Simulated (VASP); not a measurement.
# WS2 in VASP: single point with PBEsol+D3(BJ)

Aim: the single point of WS2 with PBEsol+D3(BJ).

Everything below comes from runs of VASP 6.6.1. Logs are shortened: lines on timing, memory, paths and dates and some standing lists are left out, and cuts for length are marked.

## Step 1: The cell of the first run

The cell holds a slab with vacuum, 3 atoms: a = 3.153 Å, b = 3.153 Å, c = 24.540 Å, α = 90.00°, β = 90.00°, γ = 120.00°.

## Step 2: Single point, PBEsol+D3(BJ)

Contents of INCAR:

```
PREC = Accurate
ENCUT = 400
EDIFF = 1E-6
ISMEAR = 0
SIGMA = 0.04
LREAL = F
LASPH = T
NELM = 120
ALGO = Normal
ISIF = 2
LWAVE = F
LCHARG = F
LDIPOL = T
IDIPOL = 3
DIPOL = 0.5 0.5 0.375
GGA = PS
IVDW = 12
NBANDS = 20
GGA_COMPAT = F
NELMDL = -8
```

Contents of KPOINTS:

```
regular mesh
0
Gamma
  12 12 1
```

Contents of POSCAR:

```
WS2
1.0
    3.1525916667      0.0000000000      0.0000000000
   -1.5762958334      2.7302244712      0.0000000000
    0.0000000000      0.0000000000     24.5400000000
S W
2 1
Direct
    0.6666666667      0.3333333333      0.3114505002
    0.6666666667      0.3333333333      0.4385720462
    0.3333333333      0.6666666667      0.3751030251
```

Potentials or basis: VASP PAW PBE potentials, release 64 (S, W_sv).

Run with:

```bash
> cat potpaw_PBE.64/S/POTCAR potpaw_PBE.64/W_sv/POTCAR > POTCAR
> mpirun -np 1 vasp_std > vasp.out
```

OUTCAR:

```text
PREC = Accurate
   ENCUT = 400
   EDIFF = 1E-6
   ISMEAR = 0
   LREAL = F
   LASPH = T
   NELM = 120
   ISIF = 2
   GGA = PS
   IVDW = 12
   NELMDL = -8
 IVDW          = 12

 ion  position               nearest neighbor table
   1  0.667  0.333  0.311-   3 2.40   3 2.40   3 2.40
   2  0.667  0.333  0.439-   3 2.40   3 2.40   3 2.40
   3  0.333  0.667  0.375-   2 2.40   2 2.40   2 2.40   1 2.40   1 2.40   1 2.40

  LATTYP: Found a hexagonal cell.
 ALAT       =     3.1525916667
 C/A-ratio  =     7.7840718350

  Lattice vectors:

 A1 = (   3.1525916667,   0.0000000000,   0.0000000000)
 A2 = (  -1.5762958334,   2.7302244712,   0.0000000000)
 A3 = (   0.0000000000,   0.0000000000,  24.5400000000)

Analysis of symmetry for initial positions (statically):
=====================================================================
 Subroutine PRICEL returns:
 Original cell was already a primitive cell.

 Routine SETGRP: Setting up the symmetry group for a
 hexagonal supercell.

 Subroutine GETGRP returns: Found  6 space group operations
 (whereof  6 operations were pure point group operations)
 out of a pool of 24 trial point group operations.

The static configuration has the point symmetry C_3v.

Analysis of symmetry for dynamics (positions and initial velocities):
=====================================================================
 Subroutine PRICEL returns:
 Original cell was already a primitive cell.

 Routine SETGRP: Setting up the symmetry group for a
 hexagonal supercell.

 Subroutine GETGRP returns: Found  6 space group operations
 (whereof  6 operations were pure point group operations)
 out of a pool of 24 trial point group operations.

The dynamic configuration has the point symmetry C_3v.

 Subroutine INISYM returns: Found  6 space group operations
 (whereof  6 operations are pure point group operations),
 and found     1 'primitive' translations

----------------------------------------------------------------------------------------

                                     Primitive cell

  volume of cell :     211.2227

  direct lattice vectors                    reciprocal lattice vectors
     3.152591667  0.000000000  0.000000000     0.317199341  0.183135125  0.000000000
    -1.576295833  2.730224471  0.000000000     0.000000000  0.366270250  0.000000000
[... 85 lines left out ...]
   IBRION =     -1    ionic relax: 0-MD 1-quasi-New 2-CG
   NFREE  =      0    steps in history (QN), initial steepest desc. (CG)
   ISIF   =      2    stress and relaxation
   ISYM   =      2    0-nonsym 1-usesym 2-fastsym
   POTIM  = 0.5000    time-step for ionic-motion
   TEBEG  =    0.0;   TEEND  =   0.0 temperature during run
   PSTRESS=    0.0 pullay stress
   NELECT =      26.0000    total number of electrons
   NUPDOWN=      -1.0000    fix difference up-down
   EMIN   =  10.00;   EMAX   =-10.00  energy-range for DOS
   EFERMI =   0.00;   METHOD = LEGACY
   ISMEAR =     0;   SIGMA  =   0.04  broadening in eV -4-tet -1-fermi 0-gaus
   EFERMI_NEDOS =   21; number of points for ismear=-14 and -15
   IALGO  =     38    algorithm
   IMIX   =      4    mixing-type and parameters
     AMIX     =   0.40;   BMIX     =  1.00
     AMIX_MAG =   1.60;   BMIX_MAG =  1.00
  volume/ion in A,a.u.               =      70.41       475.13
  Fermi-wavevector in a.u.,A,eV,Ry     =   0.814365  1.538927  9.023251  0.663190
  Thomas-Fermi vector in A             =   1.924259
   LORBIT       =      0    0 simple, 1 ext, 2 COOP (PROOUT), +10 PAW based schemes
   GGA     = PS    functional components
   LHFCALC =     F    Hartree Fock is set to
   AEXX    =    0.0000 exact exchange contribution
   IVDW    =    12    specifies the selected vdW correction
   LEPSILON=     F    determine dielectric tensor
   LRPA    =     F    only Hartree local field effects (RPA)
 non-spin polarized calculation
 Gauss-broadening in eV      SIGMA  =   0.04
  energy-cutoff  :      400.00
  volume of cell :      211.22
 maximum number of plane-waves:      3862
 NGX is ok and might be reduce to    24
   NGX = 11   NGY = 11   NGZ = 81

 dipolmoment           0.000000      0.000000     -0.000100 electrons x Angstroem

 number of electron      25.9999997 magnetization

 dipolmoment           0.000000      0.000000      0.000131 electrons x Angstroem

 Free energy of the ion-electron system (eV)
  ---------------------------------------------------
  ext. energy  EPLUGINS =         0.00000000
  ---------------------------------------------------
  free energy    TOTEN  =       -25.24664911 eV

  energy without entropy =      -25.24664911  energy(sigma->0) =      -25.24664911

 E-fermi :  -2.3992     XC(G=0):  -3.1923

 val. band max:       -2.5845438108   @ k =   0.3333   0.3333   0.0000
 cond. band min:      -0.6876315226   @ k =   0.3333   0.3333   0.0000
 fundamental gap:      1.8969122883
 Fermi energy:        -2.3991660796

 k-point     1 :       0.0000    0.0000    0.0000
  band No.  band energies     occupation
      1     -76.4876      2.00000
      2     -40.7620      2.00000
      3     -40.5767      2.00000
      4     -40.5767      2.00000
      5     -17.4684      2.00000
      6     -15.7528      2.00000
[... 426 lines left out ...]
     19       4.5925      0.00000
     20       6.7968      0.00000

------------------------ aborting loop because EDIFF is reached ----------------------------------------

 vacuum level on the upper side and lower side of the slab       (xc-potential included)        -0.005        -0.008

 Edisp (eV)   -0.74409

 E8    (eV) :    -0.5015

  FORCE on cell =-STRESS in cart. coord.  units (eV):
  Direction    XX          YY          ZZ          XY          YZ          ZX
  --------------------------------------------------------------------------------------
  -------------------------------------------------------------------------------------
  Total      -0.82687    -0.82687     0.17475     0.00000     0.00000     0.00000
  in kB      -6.27204    -6.27204     1.32553     0.00000     0.00000     0.00000
  external pressure =       -3.74 kB  Pullay stress =        0.00 kB

 VOLUME and BASIS-vectors are now :
 -----------------------------------------------------------------------------
  energy-cutoff  :      400.00
  volume of cell :      211.22
      direct lattice vectors                 reciprocal lattice vectors
     3.152591667  0.000000000  0.000000000     0.317199341  0.183135125  0.000000000
    -1.576295833  2.730224471  0.000000000     0.000000000  0.366270250  0.000000000
     0.000000000  0.000000000 24.540000000     0.000000000  0.000000000  0.040749796

 POSITION                                       TOTAL-FORCE (eV/Angst)
 -----------------------------------------------------------------------------------
      1.57630      0.91007      7.64300        -0.000000      0.000000     -0.026750
      1.57630      0.91007     10.76256        -0.000000     -0.000000      0.102824
     -0.00000      1.82015      9.20503         0.000000      0.000000     -0.076074
 -----------------------------------------------------------------------------------
    total drift:                               -0.000000      0.000000     -0.000038

  FREE ENERGIE OF THE ION-ELECTRON SYSTEM (eV)
  ---------------------------------------------------
  free  energy   TOTEN  =       -25.9907415306 eV

  energy  without entropy=      -25.9907415306  energy(sigma->0) =      -25.99074153

 vacuum level on the upper side and lower side of the slab         3.133         3.130
```

stdout:

```text
POSCAR found type information on POSCAR S W
 POSCAR found :  2 types and       3 ions
 scaLAPACK will be used
 -----------------------------------------------------------------------------
|                                                                             |
|                                                                             |
|     You enforced a specific xc type in the INCAR file but a different       |
|     I HOPE YOU KNOW WHAT YOU ARE DOING!                                     |
|                                                                             |
 -----------------------------------------------------------------------------

 LDA part: xc-table for (Slater+PW92), standard interpolation
 POSCAR, INCAR and KPOINTS ok, starting setup
 FFT: planning ... GRIDC
 FFT: planning ... GRID_SOFT
 FFT: planning ... GRID
 WAVECAR not read
 entering main loop
```

Wall time 3.1 min (1 thread of Intel Xeon (Emerald Rapids), shared host); peak memory 0.31 GiB.

Results:

- Free energy: -25.9907 eV
- Largest force: 0.103 eV/Å
- Band gap on the k mesh: 1.90 eV
- Dispersion energy per atom: -0.248 eV

Forces in eV/Å, atoms in the order of the input:
```
S    0.000  0.000 -0.027
S    0.000  0.000  0.103
W    0.000  0.000 -0.076
```

Levels at points of the mesh, in eV from the valence-band top:
| k point | band 9 | band 10 | band 11 | band 12 | band 13 | band 14 | band 15 | band 16 | band 17 | band 18 |
| --- | --- | --- | --- | --- | --- | --- | --- | --- | --- | --- |
| (0.00, 0.00, 0.00) | -2.89 | -2.15 | -1.60 | -1.60 | -0.08 | 2.98 | 2.98 | 3.18 | 3.18 | 5.11 |
| (0.50, 0.00, 0.00) | -4.52 | -3.46 | -2.15 | -1.21 | -0.95 | 2.98 | 3.42 | 4.10 | 4.88 | 5.16 |

Caveat: the PAW data sets were made with another functional, which shifts forces and pressure a little; spin-orbit coupling is left out, which moves the levels of the heavy elements.
